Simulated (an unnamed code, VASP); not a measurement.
# One calculation of B27P28, two programs

```
CELL_PARAMETERS angstrom
-6.82229 0.00000 6.82229
-6.82229 -6.82229 0.00000
0.00000 -6.82229 6.82229
ATOMIC_POSITIONS crystal
B 0.33960 0.32706 0.99373
B 0.33223 0.00081 0.99949
B 0.33960 0.67294 0.99373
B 0.33960 0.32706 0.33960
B 0.33329 0.00013 0.33329
B 0.33329 0.66662 0.33329
B 0.33223 0.33282 0.66747
B 0.33223 0.00081 0.66747
B 0.33329 0.66662 0.66679
B 0.67989 0.32892 0.99559
B 0.66747 0.00081 0.99949
B 0.66747 0.66556 0.99949
B 0.66747 0.33282 0.33223
B 0.66747 0.00081 0.33223
B 0.66679 0.66662 0.33329
B 0.66747 0.33282 0.66747
B 0.66667 0.00000 0.66667
B 0.66747 0.66556 0.66747
B 0.99559 0.32892 0.99559
B 0.99559 0.01323 0.99559
B 0.99373 0.67294 0.99373
B 0.99373 0.32706 0.33960
B 0.99949 0.00081 0.33223
B 0.99373 0.67294 0.33960
B 0.99559 0.32892 0.67989
B 0.99949 0.00081 0.66747
B 0.99949 0.66556 0.66747
P 0.07726 0.41059 0.07726
P 0.08386 0.08280 0.08386
P 0.07726 0.76823 0.07726
P 0.07726 0.41059 0.43490
P 0.08236 0.08182 0.41791
P 0.08236 0.75125 0.41791
P 0.08386 0.41720 0.74947
P 0.08386 0.08280 0.74947
P 0.08236 0.75125 0.74848
P 0.43490 0.41059 0.07726
P 0.41791 0.08182 0.08236
P 0.41791 0.75125 0.08236
P 0.41791 0.41569 0.41791
P 0.41791 0.08182 0.41791
P 0.41667 0.75000 0.41667
P 0.41791 0.41569 0.74848
P 0.41690 0.08326 0.74992
P 0.41791 0.75125 0.74848
P 0.74947 0.41720 0.08386
P 0.74947 0.08280 0.08386
P 0.74848 0.75125 0.08236
P 0.74848 0.41569 0.41791
P 0.74992 0.08326 0.41690
P 0.74848 0.75125 0.41791
P 0.74947 0.41720 0.74947
P 0.74992 0.08326 0.74992
P 0.74992 0.75023 0.74992
P 0.16667 0.50000 0.16667
```

Alike in both runs: functional PBE; k mesh 1 × 1 × 1; occupations gaussian, width 0.01 eV; collinear spin.

The unnamed code relaxed the structure, and its values are those at the end. VASP's run is a single point on that final structure, the one shown.

```csv
,VASP,unnamed code
version,VASP 6.6.1,unnamed code
potentials or method,"VASP PAW PBE potentials, release 64 (B, P)","scalar-relativistic, plane waves, PAW"
plane-wave cutoff (eV),520,420
valence electrons in the cell,221,221
```

|  | VASP | unnamed code | unnamed code less VASP |
| --- | --- | --- | --- |
| rms of the force components (eV/Å) | 0.008 | 0.004 | -0.0046 |
| net moment per atom (μB) | 0.05 | 0.05 | 0.000 |
| size of the moment on the site where the two differ most (μB) | 0.26 | 0.23 | -0.031 |

Site moments also hang on the region over which each program counts them.

The k mesh is coarse, so the values compare programs but aren't converged.

Run times:

|  | unnamed code | VASP |
| --- | --- | --- |
| wall time | 17 s | not given |
| run on | 4 threads | 1 core |
| processor | Intel Xeon 6975P-C (Granite Rapids) | virtual AMD Turin |
| launch command | `dft run input.yaml --threads 4 --pin off --max-ram 10240MiB --backend cpu --events-out ev --progress --plain --runs-dir out` | `mpirun -np 1 vasp_gam > vasp.out` |

Each time is that of a single run on a host shared with other jobs, which can slow it. The unnamed code's time covers its whole relaxation, of 5 steps. The unnamed code was a development build. These times show the scale of the cost.
